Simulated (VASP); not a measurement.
# Ca (P1) in VASP: single point with PBEsol

Aim: the single point of Ca with PBEsol.

Program: VASP 6.6.1. These are calculated values, not measurements. Logs are shortened: lines on timing, memory, paths and dates and some standing lists are left out, and cuts for length are marked.

### Step 1. The cell of the first run

The typed cell holds 7 atoms: a = 5.230 Å, b = 5.230 Å, c = 5.230 Å, α = 90.00°, β = 90.00°, γ = 90.00°.

### Step 2. Single point, PBEsol

INCAR

```
SYSTEM = Ca
PREC = Accurate ; ENCUT = 400
EDIFF = 1E-6 ; ISMEAR = -1
SIGMA = 0.05 ; LREAL = .False.
LASPH = .True. ; NELM = 120
ALGO = Normal ; ISIF = 2
LWAVE = .False. ; LCHARG = .False.
GGA = PS ; NBANDS = 44
GGA_COMPAT = .False.
```

KPOINTS

```
regular mesh
0
Gamma
  2 2 2
  0 0 0
```

POSCAR

```
Ca
1.0
    5.2300000000      0.0000000000      0.0000000000
    0.0000000000      5.2300000000      0.0000000000
    0.0000000000      0.0000000000      5.2300000000
Ca
7
Direct
    0.0515632887     -0.0132187380      0.1488210325
   -0.1314374761      0.5331164436     -0.0100332696
    0.0504520076      0.3753992352      0.5363330784
    0.5481250478      0.0426130019     -0.0132724665
    0.5605240918      0.0058896750      0.5199170172
    0.3747942639      0.5174634799      0.0043248566
    0.5459787763      0.5387370937      0.4805766730
```

Potentials or basis: VASP PAW PBE potentials, release 64 (Ca_sv).

The run is started by

```console
cat potpaw_PBE.64/Ca_sv/POTCAR > POTCAR
mpirun -np 1 vasp_std > vasp.out
```

OUTCAR:

```text
SYSTEM = Ca
   PREC = Accurate
   ENCUT = 400
   EDIFF = 1E-6
   ISMEAR = -1
   LREAL = .False.
   LASPH = .True.
   NELM = 120
   ISIF = 2
   GGA = PS

 ion  position               nearest neighbor table
   1  0.052  0.987  0.149-   2 2.69   4 2.75   4 2.78   3 2.87   6 3.07   2 3.13
   2  0.869  0.533  0.990-   6 2.58   6 2.65   3 2.69   1 2.69   4 3.06   7 3.07   3 3.12   1 3.13
                             4 3.15   7 3.15
   3  0.050  0.375  0.536-   2 2.69   7 2.74   7 2.79   1 2.87   6 3.07   2 3.12
   4  0.548  0.043  0.987-   5 2.45   6 2.65   1 2.75   1 2.78   5 2.80   6 2.89   2 3.06   2 3.15

   5  0.561  0.006  0.520-   4 2.45   7 2.45   7 2.80   4 2.80
   6  0.375  0.517  0.004-   2 2.58   4 2.65   7 2.65   2 2.65   7 2.88   4 2.89   3 3.07   1 3.07

   7  0.546  0.539  0.481-   5 2.45   6 2.65   3 2.74   3 2.79   5 2.80   6 2.88   2 3.07   2 3.15

  LATTYP: Found a simple cubic cell.
 ALAT       =     5.2300000000

  Lattice vectors:

 A1 = (   5.2300000000,   0.0000000000,   0.0000000000)
 A2 = (   0.0000000000,   5.2300000000,   0.0000000000)
 A3 = (   0.0000000000,   0.0000000000,   5.2300000000)

Analysis of symmetry for initial positions (statically):
=====================================================================
 Subroutine PRICEL returns:
 Original cell was already a primitive cell.

 Routine SETGRP: Setting up the symmetry group for a
 simple cubic supercell.

 Subroutine GETGRP returns: Found  1 space group operations
 (whereof  1 operations were pure point group operations)
 out of a pool of 48 trial point group operations.

The static configuration has the point symmetry C_1 .

Analysis of symmetry for dynamics (positions and initial velocities):
=====================================================================
 Subroutine PRICEL returns:
 Original cell was already a primitive cell.

 Routine SETGRP: Setting up the symmetry group for a
 simple cubic supercell.

 Subroutine GETGRP returns: Found  1 space group operations
 (whereof  1 operations were pure point group operations)
 out of a pool of 48 trial point group operations.

The dynamic configuration has the point symmetry C_1 .

 Subroutine INISYM returns: Found  1 space group operations
 (whereof  1 operations are pure point group operations),
 and found     1 'primitive' translations

----------------------------------------------------------------------------------------

                                     Primitive cell

  volume of cell :     143.0557

  direct lattice vectors                    reciprocal lattice vectors
     5.230000000  0.000000000  0.000000000     0.191204589  0.000000000  0.000000000
     0.000000000  5.230000000  0.000000000     0.000000000  0.191204589  0.000000000
     0.000000000  0.000000000  5.230000000     0.000000000  0.000000000  0.191204589

  length of vectors
     5.230000000  5.230000000  5.230000000     0.191204589  0.191204589  0.191204589

  position of ions in fractional coordinates (direct lattice)
     0.051563289  0.986781262  0.148821033
     0.868562524  0.533116444  0.989966730
     0.050452008  0.375399235  0.536333078
     0.548125048  0.042613002  0.986727534
     0.560524092  0.005889675  0.519917017
     0.374794264  0.517463480  0.004324857
     0.545978776  0.538737094  0.480576673

  ion indices of the primitive-cell ions
   primitive index   ion index
                 1           1
                 2           2
                 3           3
                 4           4
                 5           5
                 6           6
                 7           7

----------------------------------------------------------------------------------------

 KPOINTS: regular mesh

Automatic generation of k-mesh.
 Grid dimensions read from file:
 generate k-points for:    2    2    2

 Generating k-lattice:

  Cartesian coordinates                     Fractional coordinates (reciprocal lattice)
     0.095602294  0.000000000  0.000000000     0.500000000  0.000000000  0.000000000
     0.000000000  0.095602294  0.000000000     0.000000000  0.500000000  0.000000000
     0.000000000  0.000000000  0.095602294     0.000000000  0.000000000  0.500000000

  Length of vectors
     0.095602294  0.095602294  0.095602294

  Shift w.r.t. Gamma in fractional coordinates (k-lattice)
     0.000000000  0.000000000  0.000000000

 Subroutine IBZKPT returns following result:
 ===========================================

 Found      8 irreducible k-points:

 Following reciprocal coordinates:
            Coordinates               Weight
  0.000000  0.000000  0.000000      1.000000
  0.500000  0.000000  0.000000      1.000000
  0.000000  0.500000  0.000000      1.000000
  0.000000  0.000000  0.500000      1.000000
  0.500000  0.500000  0.000000      1.000000
  0.000000  0.500000  0.500000      1.000000
  0.500000  0.000000  0.500000      1.000000
  0.500000  0.500000  0.500000      1.000000
   k-points           NKPTS =      8   k-points in BZ     NKDIM =      8   number of bands    NBANDS=     44
   number of dos      NEDOS =    301   number of ions     NIONS =      7
   total plane-waves  NPLWV =  46656
   dimension x,y,z NGX =    36 NGY =   36 NGZ =   36
   dimension x,y,z NGXF=    72 NGYF=   72 NGZF=   72
   ions per type =               7
   NGX,Y,Z   is equivalent  to a cutoff of  11.44, 11.44, 11.44 a.u.
   NGXF,Y,Z  is equivalent  to a cutoff of  22.89, 22.89, 22.89 a.u.
 SYSTEM =  Ca
   PREC   = accura    normal or accurate (medium, high low for compatibility)
   ISTART =      0    job   : 0-new  1-cont  2-samecut
   ICHARG =      2    charge: 1-file 2-atom 10-const
   ISPIN  =      1    spin polarized calculation?
   LNONCOLLINEAR =      F non collinear calculations
   LSORBIT =      F    spin-orbit coupling
   LASPH  =      T    aspherical Exc in radial PAW
   ENCUT  =  400.0 eV  29.40 Ry    5.42 a.u.   8.53  8.53  8.53*2*pi/ulx,y,z
   NELM   =    120;   NELMIN=  2; NELMDL= -5     # of ELM steps
   EDIFF  = 0.1E-05   stopping-criterion for ELM
   LREAL  =      F    real-space projection
   EDIFFG = 0.1E-04   stopping-criterion for IOM
   NSW    =      0    number of steps for IOM
   IBRION =     -1    ionic relax: 0-MD 1-quasi-New 2-CG
   NFREE  =      0    steps in history (QN), initial steepest desc. (CG)
   ISIF   =      2    stress and relaxation
   ISYM   =      2    0-nonsym 1-usesym 2-fastsym
   POTIM  = 0.5000    time-step for ionic-motion
   TEBEG  =    0.0;   TEEND  =   0.0 temperature during run
   PSTRESS=    0.0 pullay stress
   NELECT =      70.0000    total number of electrons
   NUPDOWN=      -1.0000    fix difference up-down
   EMIN   =  10.00;   EMAX   =-10.00  energy-range for DOS
   EFERMI =   0.00;   METHOD = LEGACY
   ISMEAR =    -1;   SIGMA  =   0.05  broadening in eV -4-tet -1-fermi 0-gaus
   EFERMI_NEDOS =   21; number of points for ismear=-14 and -15
   IALGO  =     38    algorithm
   IMIX   =      4    mixing-type and parameters
     AMIX     =   0.40;   BMIX     =  1.00
     AMIX_MAG =   1.60;   BMIX_MAG =  1.00
  volume/ion in A,a.u.               =      20.44       137.91
  Fermi-wavevector in a.u.,A,eV,Ry     =   1.290048  2.437837 22.643135  1.664223
  Thomas-Fermi vector in A             =   2.421903
   LORBIT       =      0    0 simple, 1 ext, 2 COOP (PROOUT), +10 PAW based schemes
   GGA     = PS    functional components
   LHFCALC =     F    Hartree Fock is set to
   AEXX    =    0.0000 exact exchange contribution
   IVDW    =     0    specifies the selected vdW correction
   LEPSILON=     F    determine dielectric tensor
   LRPA    =     F    only Hartree local field effects (RPA)
 non-spin polarized calculation
  energy-cutoff  :      400.00
  volume of cell :      143.06
 maximum number of plane-waves:      2624
 NGX is ok and might be reduce to    36

 number of electron      69.9999993 magnetization

 Free energy of the ion-electron system (eV)
  ---------------------------------------------------
  ext. energy  EPLUGINS =         0.00000000
  ---------------------------------------------------
  free energy    TOTEN  =        -2.91974048 eV

  energy without entropy =       -2.87444604  energy(sigma->0) =       -2.89709326

 E-fermi :   5.2299     XC(G=0): -10.4598

 val. band max:        5.1919162582   @ k =   0.0000   0.5000   0.5000
 cond. band min:       5.2847732261   @ k =   0.0000   0.0000   0.5000
 fundamental gap:      0.0928569679
 Fermi energy:         5.2298748976

 k-point     1 :       0.0000    0.0000    0.0000
  band No.  band energies     occupation
      1     -35.6353      2.00000
      2     -35.3424      2.00000
      3     -35.3236      2.00000
      4     -35.1791      2.00000
      5     -34.9748      2.00000
      6     -34.8529      2.00000
[... 36 lines left out ...]
     43       7.3768      0.00000
     44       7.5104      0.00000

 k-point     2 :       0.5000    0.0000    0.0000
  band No.  band energies     occupation
      1     -35.4834      2.00000
      2     -35.4556      2.00000
      3     -35.2926      2.00000
      4     -35.0681      2.00000
      5     -35.0286      2.00000
      6     -34.9856      2.00000
[... 36 lines left out ...]
     43       7.1689      0.00000
     44       7.3992      0.00000

 k-point     3 :       0.0000    0.5000    0.0000
  band No.  band energies     occupation
      1     -35.4883      2.00000
      2     -35.4648      2.00000
      3     -35.2860      2.00000
      4     -35.1862      2.00000
      5     -34.9958      2.00000
      6     -34.7885      2.00000
[... 224 lines left out ...]
     43       7.0501      0.00000
     44       7.4295      0.00000

 k-point     8 :       0.5000    0.5000    0.5000
  band No.  band energies     occupation
      1     -35.4113      2.00000
      2     -35.3015      2.00000
      3     -35.2838      2.00000
      4     -35.0826      2.00000
      5     -35.0463      2.00000
      6     -35.0144      2.00000
[... 36 lines left out ...]
     43       7.5169      0.00000
     44       7.7972      0.00000

------------------------ aborting loop because EDIFF is reached ----------------------------------------

  FORCE on cell =-STRESS in cart. coord.  units (eV):
  Direction    XX          YY          ZZ          XY          YZ          ZX
  --------------------------------------------------------------------------------------
  -------------------------------------------------------------------------------------
  Total       28.7438965     25.4030922     25.4045140      0.3765618      3.2295811     -0.3137442
  in kB      321.9223702    284.5064391    284.5223635      4.2173708     36.1702668     -3.5138338
  external PRESSURE =     296.9837243 kB  Pullay stress =       0.0000000 kB

 VOLUME and BASIS-vectors are now :
 -----------------------------------------------------------------------------
  energy-cutoff  :      400.00
  volume of cell :      143.06
      direct lattice vectors                 reciprocal lattice vectors
     5.230000000  0.000000000  0.000000000     0.191204589  0.000000000  0.000000000
     0.000000000  5.230000000  0.000000000     0.000000000  0.191204589  0.000000000
     0.000000000  0.000000000  5.230000000     0.000000000  0.000000000  0.191204589

 POSITION                                       TOTAL-FORCE (eV/Angst)
 -----------------------------------------------------------------------------------
      0.26968      5.16087      0.77833         0.025768     -0.003643      0.010095
      4.54258      2.78820      5.17753         0.005641      0.004816      0.013227
      0.26386      1.96334      2.80502         0.014570     -0.016673     -0.009823
      2.86669      0.22287      5.16059        -0.013198     -0.017793      0.031085
      2.93154      0.03080      2.71917        -0.018097      0.019844     -0.047196
      1.96017      2.70633      0.02262        -0.034780      0.023940      0.006088
      2.85547      2.81760      2.51342         0.020096     -0.010492     -0.003477
 -----------------------------------------------------------------------------------
    total drift:                               -0.000264     -0.000410     -0.000346

  FREE ENERGIE OF THE ION-ELECTRON SYSTEM (eV)
  ---------------------------------------------------
  free  energy   TOTEN  =        -2.9197404777 eV

  energy  without entropy=       -2.8744460388  energy(sigma->0) =       -2.89709326
```

Run time: 38 s. Hardware: 1 thread of Intel Xeon 8481C, shared host; peak memory 0.2 GiB.

Results:

```
Free energy            : -2.9197 eV
Pressure               : 29.7 GPa
Largest force          : 0.054 eV/Å
Band gap on the k mesh : zero (bands 35 and 36 overlap by 0.66 eV)
```

Forces on the atoms (eV/Å):
```
Ca   0.026 -0.004  0.010
Ca   0.006  0.005  0.013
Ca   0.015 -0.017 -0.010
Ca  -0.013 -0.018  0.031
Ca  -0.018  0.020 -0.047
Ca  -0.035  0.024  0.006
Ca   0.020 -0.010 -0.003
```

Levels at points of the mesh, in eV from the Fermi level:
```tsv
k point	band 32	band 33	band 34	band 35	band 36	band 37	band 38	band 39
(0.00, 0.00, 0.00)	-0.69	-0.67	-0.18	-0.17	0.54	0.76	0.85	1.05
(0.50, 0.00, 0.00)	-0.76	-0.63	0.07	0.30	0.39	0.90	1.21	1.21
(0.00, 0.50, 0.00)	-0.87	-0.58	-0.35	-0.11	0.06	0.56	0.98	1.15
(0.00, 0.00, 0.50)	-0.84	-0.58	-0.34	-0.10	0.05	0.55	0.95	1.14
(0.50, 0.50, 0.00)	-1.09	-0.84	-0.59	-0.14	0.36	0.68	0.82	1.18
(0.00, 0.50, 0.50)	-1.09	-0.90	-0.87	-0.62	-0.04	1.01	1.03	1.22
(0.50, 0.00, 0.50)	-1.09	-0.83	-0.58	-0.15	0.36	0.69	0.82	1.20
(0.50, 0.50, 0.50)	-0.86	-0.84	-0.70	-0.53	-0.36	0.90	1.41	1.41
```

Caveat: the k points lie up to 0.60 Å⁻¹ apart, too coarse for converged energies and pressures of a metal; the PAW data sets were made with another functional, which shifts forces and pressure a little.

The gap in the log of VASP goes by the Fermi energy; the results here count the filled bands.